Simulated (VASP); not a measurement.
Runs of VASP 6.6.1 on CaSe. Symmetry: Fm-3m, No. 225, cubic system. Conventional cell: a = 5.912 Å, b = 5.912 Å, c = 5.912 Å, α = 90.00°, β = 90.00°, γ = 90.00°. Se (site symmetry m-3m) has 6 Ca at 2.96 Å within 3.9 Å. Within 3.9 Å of Ca (site symmetry m-3m) lie 6 Se at 2.96 Å. 

| level | potentials or basis | k mesh | cutoff (eV) | smearing | grid for exact exchange (PRECFOCK) | share of exact exchange | screening parameter | gap on the mesh (eV) | pressure (GPa) |
| --- | --- | --- | --- | --- | --- | --- | --- | --- | --- |
| PBE | VASP PAW PBE potentials, release 64 (Se, Ca_sv) | 4 × 4 × 4 | 500 | gaussian 0.01 eV | - | - | - | 2.01 | 1.5 |
| LDA | VASP PAW LDA potentials, release 64 (Se, Ca_sv) | 8 × 8 × 8 | 500 | gaussian 0.01 eV | - | - | - | 1.86 | (c) |
| PBE | VASP PAW PBE potentials, release 64 (Se, Ca_sv) | 8 × 8 × 8 | 500 | fermi-dirac 0.02 eV | - | - | - | 2.02 | 1.3 |
| HSE06 | VASP PAW PBE potentials, release 64 (Se, Ca_sv) | 4 × 4 × 4 | 400 | gaussian 0.01 eV | Normal | 0.25 | 0.2079 1/Å | (b) | (a) |

Alike in all rows: task single point; no spin polarisation; cell as given.

Problem. Estimate the missing entries.

Solution. (a) 0.9; (b) 2.98; (c) -2.9.

Caveats: some runs use coarse meshes; the PAW data sets were made with another functional, which shifts forces and pressure a little (at least some runs).

A k mesh can miss the band edges, and the runs leave out spin-orbit coupling on Se.

Wall-clock times with 2 atoms in the input: PBE single point (2 runs), 6.6 to 16 s each; LDA single point, 14 s; HSE06 single point, 6 min. They ran on one MPI rank of AMD EPYC 7R13 (Zen 3). Launch command: `mpirun -np 1 vasp_std > vasp.out`. The times give a sense of scale, and aren't a controlled comparison. The hosts were shared with other jobs, which can slow a run.
